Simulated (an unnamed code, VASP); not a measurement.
**Two plane-wave programs on HfH6**

```
Hf H
1.0
     3.80562    0.00000    0.00000
     0.00000    3.80562    0.00000
     0.00000    0.00000    3.80562
Hf H
1 6
Direct
  0.00000 0.00000 0.00000
  0.38181 0.00000 0.00000
  0.61819 0.00000 0.00000
  0.00000 0.38181 0.00000
  0.00000 0.61819 0.00000
  0.00000 0.00000 0.38181
  0.00000 0.00000 0.61819
```

Alike in both runs: task relaxation of cell and atoms; functional PBE; k mesh 4 × 4 × 4; occupations gaussian, width 0.1 eV; no spin polarisation.

```csv
,VASP,unnamed code
version,VASP 6.6.1,unnamed code
potentials or method,"VASP PAW PBE potentials, release 64 (Hf_pv, H), cutoff 600 eV","scalar-relativistic, plane waves, PAW"
valence electrons in the cell,16,32
```

|  | VASP | unnamed code | unnamed code less VASP |
| --- | --- | --- | --- |
| gap on the k mesh at the Fermi level, each at its own relaxed structure (eV) | none | none | - |
| relaxed volume (Å³/atom) | 19.45 | 20.11 | +0.658 |
| relaxed cell length with the largest relative difference (Å) | 5.145 | 5.202 | +0.0574 |

A gap of «none» marks a metal or a gap that the smearing closes. VASP's potentials hold 16 valence electrons a cell and the unnamed code's 32, so a difference there can come from the potentials and not from the codes.

The k mesh is coarse, so the values compare programs but aren't converged. Spin-orbit coupling is off throughout. Noted on VASP's run: the volume moved by over 15 %.

How long it took:

- unnamed code: 38 s of wall time on 1 thread of an Arm Neoverse N1, started by `dft run input.yaml --threads 1 --pin off --max-ram 2560MiB --backend cpu --events-out ev --progress --plain --runs-dir out`.

Each run was timed once on a shared host, so it is rough. The unnamed code's time covers its whole relaxation, of 13 steps. The unnamed code was a development build.
